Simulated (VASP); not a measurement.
# Ca2C in VASP: further runs

Ca2C is run at these levels: r2SCAN; tasks: single point.

All numbers are computed with VASP 6.6.1; they aren't measurements. Logs are shortened: lines on timing, memory, paths and dates and some standing lists are left out, and cuts for length are marked.

### 1 The cell of the first run

The structure is trigonal, space group R-3m (No. 166). The conventional cell has a = 4.424 Å, b = 4.424 Å, c = 11.271 Å, α = 90.00°, β = 90.00°, γ = 120.00°. Within 3.6 Å of C (site symmetry -3m) lie 8 Ca at 2.72 to 2.82 Å. Within 3.6 Å of Ca (site symmetry 3m) lie 4 C at 2.72 to 2.82 Å and 6 Ca at 3.16 to 3.18 Å.

### 2 Single point, r2SCAN (strain along [111] +4.0%)

POSCAR

```
Ca2C
1.0
    0.0834288106      3.2120092072      3.2120092072
    3.2120092072      0.0834288106      3.2120092072
    3.2120092072      3.2120092072      0.0834288106
C Ca
1 2
Direct
    0.0000000000      0.0000000000      0.0000000000
    0.2504703402      0.2504703402      0.2504703402
    0.7495296598      0.7495296598      0.7495296598
```

INCAR.step1

```
SYSTEM = Ca2C
PREC     = Accurate       ! precision mode
ENCUT    = 520            ! plane-wave cutoff, eV
ISMEAR   = 0              ! smearing method
SIGMA    = 0.01           ! smearing width, eV
LREAL    = .False.        ! projectors in reciprocal space
LASPH    = .True.         ! aspherical terms in the spheres
NELM     = 80             ! most SCF steps
NBANDS   = 19             ! bands
GGA      = PE             ! functional
ALGO     = Normal         ! electronic algorithm
EDIFF    = 1E-4           ! SCF threshold, eV
LWAVE    = .True.         ! write WAVECAR
LCHARG   = .False.        ! write CHGCAR
```

INCAR.step2

```
SYSTEM = Ca2C
PREC     = Accurate       ! precision mode
ENCUT    = 520            ! plane-wave cutoff, eV
EDIFF    = 1E-7           ! SCF threshold, eV
ISMEAR   = 0              ! smearing method
SIGMA    = 0.01           ! smearing width, eV
LREAL    = .False.        ! projectors in reciprocal space
LASPH    = .True.         ! aspherical terms in the spheres
NELM     = 80             ! most SCF steps
ALGO     = Normal         ! electronic algorithm
ISIF     = 2              ! what is computed and relaxed
LWAVE    = .False.        ! write WAVECAR
LCHARG   = .True.         ! write CHGCAR
METAGGA  = R2SCAN         ! meta-GGA
LMIXTAU  = .True.       
LELF     = .True.         ! ELF
LVHAR    = .True.       
NBANDS   = 19             ! bands
ISTART   = 1
```

KPOINTS

```
Automatic mesh
0
Gamma
  8 8 8
  0 0 0
```

Potentials or basis: VASP PAW PBE potentials, release 64 (C, Ca_sv).

Started as:

```bash
> cat potpaw_PBE.64/C/POTCAR potpaw_PBE.64/Ca_sv/POTCAR > POTCAR
> cp INCAR.step1 INCAR
> mpirun -np 1 vasp_std > vasp.out
> cp INCAR.step2 INCAR
> mpirun -np 1 vasp_std > vasp.out
```

OUTCAR:

```text
SYSTEM = Ca2C
   PREC = Accurate
   ENCUT = 520
   EDIFF = 1E-7
   ISMEAR = 0
   LREAL = .False.
   LASPH = .True.
   NELM = 80
   ISIF = 2
   METAGGA = R2SCAN
   ISTART = 1

 ion  position               nearest neighbor table
   1  0.000  0.000  0.000-
   2  0.250  0.250  0.250-   3 3.16   3 3.16   3 3.16
   3  0.750  0.750  0.750-   2 3.16   2 3.16   2 3.16

  LATTYP: Found a trigonal (rhomboedric) cell.
 ALAT       =     4.5432330626
 COS(alpha) =     0.5257966616

  Lattice vectors:

 A1 = (   0.0834288106,   3.2120092072,   3.2120092072)
 A2 = (   3.2120092072,   0.0834288106,   3.2120092072)
 A3 = (   3.2120092072,   3.2120092072,   0.0834288106)

Analysis of symmetry for initial positions (statically):
=====================================================================
 Subroutine PRICEL returns:
 Original cell was already a primitive cell.

 Routine SETGRP: Setting up the symmetry group for a
 trigonal (rhombohedral) supercell.

 Subroutine GETGRP returns: Found 12 space group operations
 (whereof 12 operations were pure point group operations)
 out of a pool of 12 trial point group operations.

The static configuration has the point symmetry D_3d.

Analysis of symmetry for dynamics (positions and initial velocities):
=====================================================================
 Subroutine PRICEL returns:
 Original cell was already a primitive cell.

 Routine SETGRP: Setting up the symmetry group for a
 trigonal (rhombohedral) supercell.

 Subroutine GETGRP returns: Found 12 space group operations
 (whereof 12 operations were pure point group operations)
 out of a pool of 12 trial point group operations.

The dynamic configuration has the point symmetry D_3d.

 Subroutine INISYM returns: Found 12 space group operations
 (whereof 12 operations are pure point group operations),
 and found     1 'primitive' translations

----------------------------------------------------------------------------------------

                                     Primitive cell

  volume of cell :      63.6950

  direct lattice vectors                    reciprocal lattice vectors
     0.083428811  3.212009207  3.212009207    -0.161865828  0.157767959  0.157767959
     3.212009207  0.083428811  3.212009207     0.157767959 -0.161865828  0.157767959
     3.212009207  3.212009207  0.083428811     0.157767959  0.157767959 -0.161865828

  length of vectors
     4.543233063  4.543233063  4.543233063     0.275648334  0.275648334  0.275648334

  position of ions in fractional coordinates (direct lattice)
     0.000000000  0.000000000  0.000000000
     0.250470340  0.250470340  0.250470340
     0.749529660  0.749529660  0.749529660

  ion indices of the primitive-cell ions
   primitive index   ion index
                 1           1
                 2           2
                 3           3

----------------------------------------------------------------------------------------

 KPOINTS: Automatic mesh

Automatic generation of k-mesh.
 Grid dimensions read from file:
 generate k-points for:    8    8    8

 Generating k-lattice:

  Cartesian coordinates                     Fractional coordinates (reciprocal lattice)
    -0.020233229  0.019720995  0.019720995     0.125000000  0.000000000 -0.000000000
     0.019720995 -0.020233229  0.019720995     0.000000000  0.125000000 -0.000000000
     0.019720995  0.019720995 -0.020233229     0.000000000  0.000000000  0.125000000

  Length of vectors
     0.034456042  0.034456042  0.034456042

  Shift w.r.t. Gamma in fractional coordinates (k-lattice)
     0.000000000  0.000000000  0.000000000

 Subroutine IBZKPT returns following result:
 ===========================================

 Found     65 irreducible k-points:

 Following reciprocal coordinates:
            Coordinates               Weight
  0.000000  0.000000  0.000000      1.000000
  0.125000  0.000000  0.000000      6.000000
  0.250000  0.000000  0.000000      6.000000
  0.375000  0.000000 -0.000000      6.000000
  0.500000  0.000000  0.000000      3.000000
  0.125000  0.125000  0.000000      6.000000
[... 16 lines left out ...]
  0.250000  0.125000  0.125000      6.000000
  0.375000  0.125000  0.125000      6.000000
 [... further k-points ...]
   k-points           NKPTS =     65   k-points in BZ     NKDIM =     65   number of bands    NBANDS=     19
   number of dos      NEDOS =    301   number of ions     NIONS =      3
   total plane-waves  NPLWV =  46656
   dimension x,y,z NGX =    36 NGY =   36 NGZ =   36
   dimension x,y,z NGXF=    72 NGYF=   72 NGZF=   72
   ions per type =               1   2
   NGX,Y,Z   is equivalent  to a cutoff of  13.17, 13.17, 13.17 a.u.
   NGXF,Y,Z  is equivalent  to a cutoff of  26.35, 26.35, 26.35 a.u.
 SYSTEM =  Ca2C
   PREC   = accura    normal or accurate (medium, high low for compatibility)
   ISTART =      1    job   : 0-new  1-cont  2-samecut
   ICHARG =      0    charge: 1-file 2-atom 10-const
   ISPIN  =      1    spin polarized calculation?
   LNONCOLLINEAR =      F non collinear calculations
   LSORBIT =      F    spin-orbit coupling
   LASPH  =      T    aspherical Exc in radial PAW
   ENCUT  =  520.0 eV  38.22 Ry    6.18 a.u.   8.45  8.45  8.45*2*pi/ulx,y,z
   NELM   =     80;   NELMIN=  2; NELMDL=  0     # of ELM steps
   EDIFF  = 0.1E-06   stopping-criterion for ELM
   LREAL  =      F    real-space projection
   EDIFFG = 0.1E-05   stopping-criterion for IOM
   NSW    =      0    number of steps for IOM
   IBRION =     -1    ionic relax: 0-MD 1-quasi-New 2-CG
   NFREE  =      0    steps in history (QN), initial steepest desc. (CG)
   ISIF   =      2    stress and relaxation
   ISYM   =      2    0-nonsym 1-usesym 2-fastsym
   POTIM  = 0.5000    time-step for ionic-motion
   TEBEG  =    0.0;   TEEND  =   0.0 temperature during run
   PSTRESS=    0.0 pullay stress
   NELECT =      24.0000    total number of electrons
   NUPDOWN=      -1.0000    fix difference up-down
   EMIN   =  10.00;   EMAX   =-10.00  energy-range for DOS
   EFERMI =   0.00;   METHOD = LEGACY
   ISMEAR =     0;   SIGMA  =   0.01  broadening in eV -4-tet -1-fermi 0-gaus
   EFERMI_NEDOS =   21; number of points for ismear=-14 and -15
   IALGO  =     38    algorithm
   IMIX   =      4    mixing-type and parameters
     AMIX     =   0.40;   BMIX     =  1.00
     AMIX_MAG =   1.60;   BMIX_MAG =  1.00
  volume/ion in A,a.u.               =      21.23       143.28
  Fermi-wavevector in a.u.,A,eV,Ry     =   1.182434  2.234476 19.022979  1.398150
  Thomas-Fermi vector in A             =   2.318688
   LORBIT       =      0    0 simple, 1 ext, 2 COOP (PROOUT), +10 PAW based schemes
   METAGGA = R2SCAN    functional components
   LHFCALC =     F    Hartree Fock is set to
   AEXX    =    0.0000 exact exchange contribution
   IVDW    =     0    specifies the selected vdW correction
   LEPSILON=     F    determine dielectric tensor
   LRPA    =     F    only Hartree local field effects (RPA)
 non-spin polarized calculation
 Gauss-broadening in eV      SIGMA  =   0.01
  energy-cutoff  :      520.00
  volume of cell :       63.69
 maximum number of plane-waves:      1744
 NGX is ok and might be reduce to    36

 number of electron      24.0000004 magnetization

 Free energy of the ion-electron system (eV)
  ---------------------------------------------------
  ext. energy  EPLUGINS =         0.00000000
  ---------------------------------------------------
  free energy    TOTEN  =       -23.28675412 eV

  energy without entropy =      -23.28675412  energy(sigma->0) =      -23.28675412

 E-fermi :   3.1898     XC(G=0):  -9.8081

 val. band max:        3.0276995987   @ k =   0.5000   0.5000   0.0000
 cond. band min:       3.4398033695   @ k =   0.5000   0.5000   0.0000
 fundamental gap:      0.4121037708
 Fermi energy:         3.1898462458

 k-point     1 :       0.0000    0.0000    0.0000
  band No.  band energies     occupation
      1     -39.0521      2.00000
      2     -38.8723      2.00000
      3     -19.3589      2.00000
      4     -19.3057      2.00000
      5     -19.3057      2.00000
      6     -18.9440      2.00000
[... 11 lines left out ...]
     18       9.2062      0.00000
     19       9.8663      0.00000

 k-point     2 :       0.1250    0.0000    0.0000
  band No.  band energies     occupation
      1     -39.0449      2.00000
      2     -38.8788      2.00000
      3     -19.3452      2.00000
      4     -19.2984      2.00000
      5     -19.2937      2.00000
      6     -18.9637      2.00000
[... 11 lines left out ...]
     18       9.0076      0.00000
     19       9.9939      0.00000

 k-point     3 :       0.2500    0.0000    0.0000
  band No.  band energies     occupation
      1     -39.0246      2.00000
      2     -38.8975      2.00000
      3     -19.3056      2.00000
      4     -19.2751      2.00000
      5     -19.2588      2.00000
      6     -19.0251      2.00000
[... 11 lines left out ...]
     18       8.5865      0.00000
     19       9.2022      0.00000

 k-point     4 :       0.3750    0.0000   -0.0000
  band No.  band energies     occupation
      1     -38.9947      2.00000
      2     -38.9259      2.00000
      3     -19.2480      2.00000
      4     -19.2309      2.00000
      5     -19.2044      2.00000
      6     -19.1043      2.00000
[... 11 lines left out ...]
     18       8.1637      0.00000
     19       8.3226      0.00000

 k-point     5 :       0.5000    0.0000    0.0000
  band No.  band energies     occupation
      1     -38.9605      2.00000
      2     -38.9594      2.00000
      3     -19.1921      2.00000
      4     -19.1765      2.00000
      5     -19.1594      2.00000
      6     -19.1547      2.00000
[... 11 lines left out ...]
     18       7.8971      0.00000
     19       7.9732      0.00000
[... 334 lines left out ...]
      2     -38.9291      2.00000
      3     -19.5199      2.00000
      4     -19.4288      2.00000
      5     -19.3934      2.00000
      6     -18.8888      2.00000
[... 11 lines left out ...]
     18       8.4002      0.00000
     19       8.4767      0.00000

 k-point    22 :       0.1250    0.1250    0.1250
  band No.  band energies     occupation
      1     -39.0450      2.00000
      2     -38.8789      2.00000
      3     -19.3492      2.00000
      4     -19.2932      2.00000
      5     -19.2932      2.00000
      6     -18.9678      2.00000
[... 11 lines left out ...]
     18       8.9267      0.00000
     19      10.0522      0.00000

 k-point    23 :       0.2500    0.1250    0.1250
  band No.  band energies     occupation
      1     -39.0339      2.00000
      2     -38.8892      2.00000
      3     -19.3578      2.00000
      4     -19.2786      2.00000
      5     -19.2456      2.00000
      6     -19.0300      2.00000
[... 11 lines left out ...]
     18       9.2724      0.00000
     19       9.3736      0.00000

 k-point    24 :       0.3750    0.1250    0.1250
  band No.  band energies     occupation
      1     -39.0113      2.00000
      2     -38.9101      2.00000
      3     -19.3649      2.00000
      4     -19.2229      2.00000
      5     -19.1821      2.00000
      6     -19.1178      2.00000
[... 11 lines left out ...]
     18       8.4455      0.00000
     19       8.7020      0.00000

 [... further k-points ...]
[... 5 lines left out ...]
  --------------------------------------------------------------------------------------
  -------------------------------------------------------------------------------------
  Total       -0.6604320     -0.6604320     -0.6604320     -0.1346535     -0.1346535     -0.1346535
  in kB      -16.6124393    -16.6124393    -16.6124393     -3.3870592     -3.3870592     -3.3870592
  external PRESSURE =     -16.6124393 kB  Pullay stress =       0.0000000 kB

 VOLUME and BASIS-vectors are now :
 -----------------------------------------------------------------------------
  energy-cutoff  :      520.00
  volume of cell :       63.69
      direct lattice vectors                 reciprocal lattice vectors
     0.083428811  3.212009207  3.212009207    -0.161865828  0.157767959  0.157767959
     3.212009207  0.083428811  3.212009207     0.157767959 -0.161865828  0.157767959
     3.212009207  3.212009207  0.083428811     0.157767959  0.157767959 -0.161865828

 POSITION                                       TOTAL-FORCE (eV/Angst)
 -----------------------------------------------------------------------------------
      0.00000      0.00000      0.00000         0.000000     -0.000000     -0.000000
      1.62992      1.62992      1.62992        -0.003321     -0.003321     -0.003321
      4.87752      4.87752      4.87752         0.003321      0.003321      0.003321
 -----------------------------------------------------------------------------------
    total drift:                                0.000000      0.000000     -0.000000

  FREE ENERGIE OF THE ION-ELECTRON SYSTEM (eV)
  ---------------------------------------------------
  free  energy   TOTEN  =       -23.2867541210 eV

  energy  without entropy=      -23.2867541210  energy(sigma->0) =      -23.28675412
```

Wall time 18 min (1 thread of AMD EPYC 7R43 (Zen 3), shared host); peak memory 0.23 GiB.

What came out:

| Property | Result |
| --- | --- |
| Free energy | -23.2868 eV |
| Pressure | -1.7 GPa |
| Largest force | 0.006 eV/Å |
| Band gap on the k mesh | 0.41 eV |

Forces on the atoms (eV/Å):
```
C    0.000  0.000  0.000
Ca  -0.003 -0.003 -0.003
Ca   0.003  0.003  0.003
```

Levels at points of the mesh, in eV from the valence-band top:
| k point | band 10 | band 11 | band 12 | band 13 | band 14 | band 15 |
| --- | --- | --- | --- | --- | --- | --- |
| (0.00, 0.00, 0.00) | -1.11 | -0.98 | -0.98 | 0.95 | 2.21 | 2.21 |
| (0.50, 0.00, 0.00) | -1.90 | -0.45 | -0.36 | 2.92 | 3.16 | 3.34 |
| (0.50, 0.50, 0.00) | -1.96 | -0.07 | 0.00 | 0.41 | 2.85 | 3.09 |
| (0.50, 0.50, 0.50) | -2.07 | -0.39 | -0.39 | 3.21 | 3.34 | 3.34 |

Caveat: the cell differs from its parent crystal (strain along [111] +4.0%); the structure was generated, so it needn't be the stable form of Ca2C; semilocal functionals underestimate gaps, and a narrow one can read as zero; the PAW data sets were made with another functional, which shifts forces and pressure a little.

[end of part 1 of 2]
